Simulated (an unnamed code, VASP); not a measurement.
MnBr2 in VASP and in the unnamed code

```
Mn Br
1.0
     3.82589    0.00000    0.00000
    -1.91295    3.31332    6.17095
     0.00000    0.00000   12.34191
Mn Br
2 4
Direct
  0.00000 0.00000 0.00000
  0.00000 0.00000 0.50000
  0.33333 0.66667 0.78838
  0.66667 0.33333 0.21162
  0.33333 0.66667 0.28838
  0.66667 0.33333 0.71162
```

Alike in both runs: task single point; functional LDA; k mesh 4 × 4 × 4; occupations gaussian, width 0.05 eV; collinear spin; Hubbard terms Mn d U = 4.9 eV.

|  | VASP | unnamed code |
| --- | --- | --- |
| version | VASP 6.6.1 | unnamed code |
| potentials or method | VASP PAW LDA potentials, release 64 (Mn_pv, Br), cutoff 520 eV | scalar-relativistic, plane waves, PAW |
| valence electrons in the cell | 54 | 58 |

The unnamed code gave:

- gap on the k mesh at the Fermi level (eV): 3.43
- least direct gap on the mesh (eV): 3.62
- pressure (GPa): -0.4
- rms of the force components (eV/Å): 0.005
- net moment per atom (μB): 0.00
- size of the moment on the site where the two differ most (μB): 4.52

Question: What did VASP give for the same quantities?

Answer: gap on the k mesh at the Fermi level (eV): 3.47; least direct gap on the mesh (eV): 3.51; pressure (GPa): -0.8; rms of the force components (eV/Å): 0.022; net moment per atom (μB): 0.00; size of the moment on the site where the two differ most (μB): 4.58.

LDA's correlation is that of Perdew and Zunger in VASP and of Perdew and Wang (1992) in the unnamed code. Site moments also hang on the region over which each program counts them. The programs project onto different local orbitals, so the same U acts differently, and such runs can settle in different states. VASP's potentials hold 54 valence electrons a cell and the unnamed code's 58, so a difference there can come from the potentials and not from the codes.

The k mesh is coarse, so the values compare programs but aren't converged.

Time and hardware:

|  | VASP | unnamed code |
| --- | --- | --- |
| wall time | not given | 5.6 s |
| run on | 1 core | 4 threads |
| processor | AMD EPYC 7R13 | AMD EPYC 7R43 (Zen 3) |
| launch command | `mpirun -np 1 vasp_std > vasp.out` | `dft run input.yaml --threads 4 --pin off --max-ram 9216MiB --backend cpu --events-out ev --progress --plain --runs-dir out` |

Each run was timed once on a shared host, so it is rough. A run may also have computed things that aren't shown. The unnamed code was a development build.
